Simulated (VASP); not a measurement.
Zn, 2 atoms in the cell. It takes space group Fd-3m (No. 227, cubic). The conventional cell has a = 5.531 Å, b = 5.531 Å, c = 5.531 Å, α = 90.00°, β = 90.00°, γ = 90.00°. Within 3.2 Å of Zn (site symmetry -43m) lie 4 Zn at 2.39 Å. This isn't the form of Zn at room conditions, which is hcp.

```yaml
Program: VASP 6.6.1
Task: single point
Functional: r2SCAN
Potentials_or_basis: VASP PAW PBE potentials, release 64 (Zn)
Cutoff: 520 eV
k_mesh: 11 × 11 × 11
Occupations: fermi-dirac, width 0.1 eV
Spin: no spin polarisation
Dipole_correction: no
Further_INCAR_settings: ALGO = Normal; EDIFF = 1e-06; NBANDS = 19
```

Potentials or basis: VASP PAW PBE potentials, release 64 (Zn).

Launch:

```console
$ cat potpaw_PBE.64/Zn/POTCAR > POTCAR
$ cp INCAR.step1 INCAR
$ mpirun -np 1 vasp_std > vasp.out
$ cp INCAR.step2 INCAR
$ mpirun -np 1 vasp_std > vasp.out
```

Hardware: 1 thread of Intel Xeon 8481C, on a shared host.

Estimate the wall time of this run.

It took 2.8 min on 1 thread of Intel Xeon 8481C, on a shared host, peak memory 0.19 GiB. Counts: k points 56.
